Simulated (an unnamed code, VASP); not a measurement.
**Ge2SbO3: VASP beside the unnamed code**

```
CELL_PARAMETERS angstrom
5.70618 0.00000 0.00000
-2.85309 4.94169 0.00000
0.00000 0.00000 2.94775
ATOMIC_POSITIONS crystal
Ge 0.33333 0.66667 0.00000
Ge 0.66667 0.33333 0.00000
Sb 0.00000 0.00000 0.00000
O 0.50000 0.00000 0.50000
O 0.00000 0.50000 0.50000
O 0.50000 0.50000 0.50000
```

Change from the starting cell: species swapped into the EuAl3Ag2 type (P6/mmm, No. 191).

Alike in both runs: functional PBE; k mesh 6 × 6 × 6; occupations gaussian, width 0.1 eV; no spin polarisation.

The unnamed code relaxed the structure, and its values are those at the end. VASP's run is a single point on that final structure, the one shown.

```csv
,VASP,unnamed code
version,VASP 6.6.1,unnamed code
potentials or method,"VASP PAW PBE potentials, release 64 (Ge_d, Sb, O)","scalar-relativistic, plane waves, PAW"
plane-wave cutoff (eV),520,420
valence electrons in the cell,51,61
```

```tsv
	VASP	unnamed code	unnamed code less VASP
gap on the k mesh at the Fermi level (eV)	none	none	-
pressure (GPa)	-0.1	-0.1	-0.08
```

A gap of «none» marks a metal or a gap that the smearing closes. VASP's potentials hold 51 valence electrons a cell and the unnamed code's 61, so a difference there can come from the potentials and not from the codes.

Spin-orbit coupling is off throughout.

Time and hardware:

- unnamed code: 12 s of wall time on 1 thread of an Intel Xeon 6975P-C (Granite Rapids), started by `dft run input.yaml --threads 1 --pin off --max-ram 2560MiB --backend cpu --events-out ev --progress --plain --runs-dir out`.

Each run was timed once on a host shared with other jobs, which can slow it. The unnamed code's time covers its whole relaxation, of 3 steps. The unnamed code was a development build.
